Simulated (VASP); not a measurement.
# SiC5 (F-43m) in VASP: further runs

SiC5 is run at these levels: PBE; tasks: single point, relaxation of cell and atoms.

Program: VASP 6.6.1. These are calculated values, not measurements. Logs are shortened: lines on timing, memory, paths and dates and some standing lists are left out, and cuts for length are marked.

### 1 The cell of the first run

Symmetry: F-43m, No. 216, cubic system. The conventional cell has a = 6.146 Å, b = 6.146 Å, c = 6.146 Å, α = 90.00°, β = 90.00°, γ = 90.00°. Si (site symmetry -43m) has 16 C at 2.51 to 2.66 Å within 3.3 Å. C (site symmetry -43m) has 12 C at 2.64 Å and 4 Si at 2.66 Å within 3.5 Å. Within 2.1 Å of C (site symmetry 3m) lie 3 C at 1.56 Å.

The cell was generated, and may not be a known phase.

### 2 Single point, PBE

Input file INCAR:

```
ALGO     = Normal         # electronic algorithm
EDIFF    = 1E-6           # SCF threshold, eV
ENCUT    = 600            # plane-wave cutoff, eV
GGA      = PE             # functional
GGA_COMPAT= False        
ISIF     = 2              # what is computed and relaxed
ISMEAR   = 0              # smearing method
LASPH    = True           # aspherical terms in the spheres
LCHARG   = False          # write CHGCAR
LREAL    = False          # projectors in reciprocal space
LWAVE    = False          # write WAVECAR
NBANDS   = 21             # bands
NELM     = 120            # most SCF steps
PREC     = Accurate       # precision mode
SIGMA    = 0.1            # smearing width, eV
```

Input file KPOINTS:

```
k-points
0
Gamma
  4 4 4
```

Input file POSCAR:

```
SiC5
1.0
    0.0000000000      3.0729959823      3.0729959823
    3.0729959823      0.0000000000      3.0729959823
    3.0729959823      3.0729959823      0.0000000000
Si C
1 5
Direct
    0.0000000000      0.0000000000      0.0000000000
    0.2500000000      0.2500000000      0.2500000000
    0.0197634510      0.6600788497      0.6600788497
    0.6600788497      0.6600788497      0.6600788497
    0.6600788497      0.0197634510      0.6600788497
    0.6600788497      0.6600788497      0.0197634510
```

Potentials or basis: VASP PAW PBE potentials, release 64 (Si, C).

On the command line:

```console
cat potpaw_PBE.64/Si/POTCAR potpaw_PBE.64/C/POTCAR > POTCAR
mpirun -np 1 vasp_std > vasp.out
```

OUTCAR:

```text
EDIFF = 1E-6
   ENCUT = 600
   GGA = PE
   ISIF = 2
   ISMEAR = 0
   LASPH = True
   LREAL = False
   NELM = 120
   PREC = Accurate

 ion  position               nearest neighbor table
   1  0.000  0.000  0.000-   3 2.51   5 2.51   6 2.51   4 2.51   4 2.51   4 2.51   3 2.51   6 2.51
                             5 2.51   3 2.51   5 2.51   6 2.51
   2  0.250  0.250  0.250-
   3  0.020  0.660  0.660-   4 1.56   5 1.56   6 1.56   1 2.51   1 2.51   1 2.51
   4  0.660  0.660  0.660-   3 1.56   5 1.56   6 1.56   1 2.51   1 2.51   1 2.51
   5  0.660  0.020  0.660-   3 1.56   4 1.56   6 1.56   1 2.51   1 2.51   1 2.51
   6  0.660  0.660  0.020-   3 1.56   4 1.56   5 1.56   1 2.51   1 2.51   1 2.51

  LATTYP: Found a face centered cubic cell.
 ALAT       =     6.1459919646

  Lattice vectors:

 A1 = (   0.0000000000,   3.0729959823,   3.0729959823)
 A2 = (   3.0729959823,   0.0000000000,   3.0729959823)
 A3 = (   3.0729959823,   3.0729959823,   0.0000000000)

Analysis of symmetry for initial positions (statically):
=====================================================================
 Subroutine PRICEL returns:
 Original cell was already a primitive cell.

 Routine SETGRP: Setting up the symmetry group for a
 face centered cubic supercell.

 Subroutine GETGRP returns: Found 24 space group operations
 (whereof 24 operations were pure point group operations)
 out of a pool of 48 trial point group operations.

The static configuration has the point symmetry T_d .

Analysis of symmetry for dynamics (positions and initial velocities):
=====================================================================
 Subroutine PRICEL returns:
 Original cell was already a primitive cell.

 Routine SETGRP: Setting up the symmetry group for a
 face centered cubic supercell.

 Subroutine GETGRP returns: Found 24 space group operations
 (whereof 24 operations were pure point group operations)
 out of a pool of 48 trial point group operations.

The dynamic configuration has the point symmetry T_d .

 Subroutine INISYM returns: Found 24 space group operations
 (whereof 24 operations are pure point group operations),
 and found     1 'primitive' translations

----------------------------------------------------------------------------------------

                                     Primitive cell

  volume of cell :      58.0385

  direct lattice vectors                    reciprocal lattice vectors
     0.000000000  3.072995982  3.072995982    -0.162707665  0.162707665  0.162707665
     3.072995982  0.000000000  3.072995982     0.162707665 -0.162707665  0.162707665
     3.072995982  3.072995982  0.000000000     0.162707665  0.162707665 -0.162707665

  length of vectors
     4.345872595  4.345872595  4.345872595     0.281817942  0.281817942  0.281817942

  position of ions in fractional coordinates (direct lattice)
     0.000000000  0.000000000  0.000000000
     0.250000000  0.250000000  0.250000000
     0.019763451  0.660078850  0.660078850
     0.660078850  0.660078850  0.660078850
     0.660078850  0.019763451  0.660078850
     0.660078850  0.660078850  0.019763451

  ion indices of the primitive-cell ions
   primitive index   ion index
                 1           1
                 2           2
                 3           3
                 4           4
                 5           5
                 6           6

----------------------------------------------------------------------------------------

 KPOINTS: k-points

Automatic generation of k-mesh.
 Grid dimensions read from file:
 generate k-points for:    4    4    4

 Generating k-lattice:

  Cartesian coordinates                     Fractional coordinates (reciprocal lattice)
    -0.040676916  0.040676916  0.040676916     0.250000000  0.000000000  0.000000000
     0.040676916 -0.040676916  0.040676916     0.000000000  0.250000000  0.000000000
     0.040676916  0.040676916 -0.040676916     0.000000000  0.000000000  0.250000000

  Length of vectors
     0.070454486  0.070454486  0.070454486

  Shift w.r.t. Gamma in fractional coordinates (k-lattice)
     0.000000000  0.000000000  0.000000000

 Subroutine IBZKPT returns following result:
 ===========================================

 Found      8 irreducible k-points:

 Following reciprocal coordinates:
            Coordinates               Weight
  0.000000  0.000000  0.000000      1.000000
  0.250000  0.000000  0.000000      8.000000
  0.500000  0.000000  0.000000      4.000000
  0.250000  0.250000  0.000000      6.000000
  0.500000  0.250000  0.000000     24.000000
 -0.250000  0.250000  0.000000     12.000000
  0.500000  0.500000  0.000000      3.000000
 -0.250000  0.500000  0.250000      6.000000
   k-points           NKPTS =      8   k-points in BZ     NKDIM =      8   number of bands    NBANDS=     21
   number of dos      NEDOS =    301   number of ions     NIONS =      6
   total plane-waves  NPLWV =  46656
   dimension x,y,z NGX =    36 NGY =   36 NGZ =   36
   dimension x,y,z NGXF=    72 NGYF=   72 NGZF=   72
   ions per type =               1   5
   NGX,Y,Z   is equivalent  to a cutoff of  13.77, 13.77, 13.77 a.u.
   NGXF,Y,Z  is equivalent  to a cutoff of  27.54, 27.54, 27.54 a.u.
 SYSTEM =  unknown system
   PREC   = accura    normal or accurate (medium, high low for compatibility)
   ISTART =      0    job   : 0-new  1-cont  2-samecut
   ICHARG =      2    charge: 1-file 2-atom 10-const
   ISPIN  =      1    spin polarized calculation?
   LNONCOLLINEAR =      F non collinear calculations
   LSORBIT =      F    spin-orbit coupling
   LASPH  =      T    aspherical Exc in radial PAW
   ENCUT  =  600.0 eV  44.10 Ry    6.64 a.u.   8.68  8.68  8.68*2*pi/ulx,y,z
   NELM   =    120;   NELMIN=  2; NELMDL= -5     # of ELM steps
   EDIFF  = 0.1E-05   stopping-criterion for ELM
   LREAL  =      F    real-space projection
   EDIFFG = 0.1E-04   stopping-criterion for IOM
   NSW    =      0    number of steps for IOM
   IBRION =     -1    ionic relax: 0-MD 1-quasi-New 2-CG
   NFREE  =      0    steps in history (QN), initial steepest desc. (CG)
   ISIF   =      2    stress and relaxation
   ISYM   =      2    0-nonsym 1-usesym 2-fastsym
   POTIM  = 0.5000    time-step for ionic-motion
   TEBEG  =    0.0;   TEEND  =   0.0 temperature during run
   PSTRESS=    0.0 pullay stress
   NELECT =      24.0000    total number of electrons
   NUPDOWN=      -1.0000    fix difference up-down
   EMIN   =  10.00;   EMAX   =-10.00  energy-range for DOS
   EFERMI =   0.00;   METHOD = LEGACY
   ISMEAR =     0;   SIGMA  =   0.10  broadening in eV -4-tet -1-fermi 0-gaus
   EFERMI_NEDOS =   21; number of points for ismear=-14 and -15
   IALGO  =     38    algorithm
   IMIX   =      4    mixing-type and parameters
     AMIX     =   0.40;   BMIX     =  1.00
     AMIX_MAG =   1.60;   BMIX_MAG =  1.00
  volume/ion in A,a.u.               =       9.67        65.28
  Fermi-wavevector in a.u.,A,eV,Ry     =   1.219663  2.304829 20.239732  1.487578
  Thomas-Fermi vector in A             =   2.354908
   LORBIT       =      0    0 simple, 1 ext, 2 COOP (PROOUT), +10 PAW based schemes
   GGA     = PE    functional components
   LHFCALC =     F    Hartree Fock is set to
   AEXX    =    0.0000 exact exchange contribution
   IVDW    =     0    specifies the selected vdW correction
   LEPSILON=     F    determine dielectric tensor
   LRPA    =     F    only Hartree local field effects (RPA)
 non-spin polarized calculation
 Gauss-broadening in eV      SIGMA  =   0.10
  energy-cutoff  :      600.00
  volume of cell :       58.04
 maximum number of plane-waves:      1964
 NGX is ok and might be reduce to    36

 number of electron      23.9999999 magnetization

 Free energy of the ion-electron system (eV)
  ---------------------------------------------------
  ext. energy  EPLUGINS =         0.00000000
  ---------------------------------------------------
  free energy    TOTEN  =       -31.46552121 eV

  energy without entropy =      -31.44201604  energy(sigma->0) =      -31.45376862

 E-fermi :   5.6054     XC(G=0): -11.3114

 val. band max:        5.5457148470   @ k =  -0.2500   0.2500   0.0000
 cond. band min:       5.6430438438   @ k =  -0.2500   0.5000   0.2500
 fundamental gap:      0.0973289968
 Fermi energy:         5.6054255204

 k-point     1 :       0.0000    0.0000    0.0000
  band No.  band energies     occupation
      1     -14.8349      2.00000
      2      -5.4766      2.00000
      3      -3.3026      2.00000
      4      -3.3026      2.00000
      5      -3.3026      2.00000
      6       0.7955      2.00000
[... 13 lines left out ...]
     20      14.0455      0.00000
     21      14.0455      0.00000

 k-point     2 :       0.2500    0.0000    0.0000
  band No.  band energies     occupation
      1     -14.7207      2.00000
      2      -6.1815      2.00000
      3      -3.4171      2.00000
      4      -3.4171      2.00000
      5      -2.6940      2.00000
      6      -0.3522      2.00000
[... 13 lines left out ...]
     20      13.3392      0.00000
     21      14.1035      0.00000

 k-point     3 :       0.5000    0.0000    0.0000
  band No.  band energies     occupation
      1     -14.5988      2.00000
      2      -6.7067      2.00000
      3      -3.5152      2.00000
      4      -3.5152      2.00000
      5      -2.2004      2.00000
      6      -1.4117      2.00000
[... 13 lines left out ...]
     20      13.3589      0.00000
     21      14.1629      0.00000

 k-point     4 :       0.2500    0.2500    0.0000
  band No.  band energies     occupation
      1     -14.6851      2.00000
      2      -6.0572      2.00000
      3      -3.7958      2.00000
      4      -3.7958      2.00000
      5      -2.8047      2.00000
      6       0.0906      2.00000
[... 13 lines left out ...]
     20      13.8537      0.00000
     21      13.8537      0.00000

 k-point     5 :       0.5000    0.2500    0.0000
  band No.  band energies     occupation
      1     -14.5660      2.00000
      2      -6.2303      2.00000
      3      -4.6434      2.00000
      4      -3.8937      2.00000
      5      -2.8300      2.00000
      6       0.0357      2.00000
[... 13 lines left out ...]
     20      13.0564      0.00000
     21      13.9930      0.00000

 k-point     6 :      -0.2500    0.2500    0.0000
  band No.  band energies     occupation
      1     -14.6039      2.00000
      2      -6.3195      2.00000
      3      -4.5816      2.00000
      4      -3.5407      2.00000
      5      -2.0872      2.00000
      6      -0.8141      2.00000
[... 13 lines left out ...]
     20      12.5793      0.00000
     21      14.1468      0.00000

 k-point     7 :       0.5000    0.5000    0.0000
  band No.  band energies     occupation
      1     -14.5316      2.00000
      2      -5.8533      2.00000
      3      -4.4500      2.00000
      4      -4.1956      2.00000
      5      -4.1956      2.00000
      6       0.2050      2.00000
[... 13 lines left out ...]
     20      13.5812      0.00000
     21      13.5812      0.00000

 k-point     8 :      -0.2500    0.5000    0.2500
  band No.  band energies     occupation
      1     -14.5280      2.00000
      2      -5.5586      2.00000
      3      -5.3750      2.00000
      4      -4.7578      2.00000
      5      -2.4155      2.00000
      6       0.4873      2.00000
[... 13 lines left out ...]
     20      13.1455      0.00000
     21      13.6636      0.00000

------------------------ aborting loop because EDIFF is reached ----------------------------------------

  FORCE on cell =-STRESS in cart. coord.  units (eV):
  Direction    XX          YY          ZZ          XY          YZ          ZX
  --------------------------------------------------------------------------------------
  -------------------------------------------------------------------------------------
  Total       -0.0052296     -0.0052296     -0.0052296      0.0000000      0.0000000      0.0000000
  in kB       -0.1443650     -0.1443650     -0.1443650      0.0000000      0.0000000      0.0000000
  external PRESSURE =      -0.1443650 kB  Pullay stress =       0.0000000 kB

 VOLUME and BASIS-vectors are now :
 -----------------------------------------------------------------------------
  energy-cutoff  :      600.00
  volume of cell :       58.04
      direct lattice vectors                 reciprocal lattice vectors
     0.000000000  3.072995982  3.072995982    -0.162707665  0.162707665  0.162707665
     3.072995982  0.000000000  3.072995982     0.162707665 -0.162707665  0.162707665
     3.072995982  3.072995982  0.000000000     0.162707665  0.162707665 -0.162707665

 POSITION                                       TOTAL-FORCE (eV/Angst)
 -----------------------------------------------------------------------------------
      0.00000      0.00000      0.00000         0.000000      0.000000      0.000000
      1.53650      1.53650      1.53650         0.000000      0.000000      0.000000
      4.05684      2.08915      2.08915        -0.069057      0.069057      0.069057
      4.05684      4.05684      4.05684        -0.069057     -0.069057     -0.069057
      2.08915      4.05684      2.08915         0.069057     -0.069057      0.069057
      2.08915      2.08915      4.05684         0.069057      0.069057     -0.069057
 -----------------------------------------------------------------------------------
    total drift:                               -0.000000     -0.000000     -0.000000

  FREE ENERGIE OF THE ION-ELECTRON SYSTEM (eV)
  ---------------------------------------------------
  free  energy   TOTEN  =       -31.4655212061 eV

  energy  without entropy=      -31.4420160415  energy(sigma->0) =      -31.45376862
```

Wall time 18 s (1 thread of Intel Xeon 8481C, shared host); peak memory 0.19 GiB.

What came out:

```yaml
Free_energy: -31.4655 eV
Pressure: 0.0 GPa
Largest_force: 0.120 eV/Å
Band_gap_on_the_k_mesh: zero (bands 12 and 13 overlap by 0.96 eV)
```

Forces on the atoms (eV/Å):
```
Si   0.000  0.000  0.000
C    0.000  0.000  0.000
C   -0.069  0.069  0.069
C   -0.069 -0.069 -0.069
C    0.069 -0.069  0.069
C    0.069  0.069 -0.069
```

Caveat: the k points lie up to 0.44 Å⁻¹ apart, too coarse for converged energies and pressures of a metal.

[end of part 1 of 2]

The gap in the log of VASP goes by the Fermi energy; the results here count the filled bands.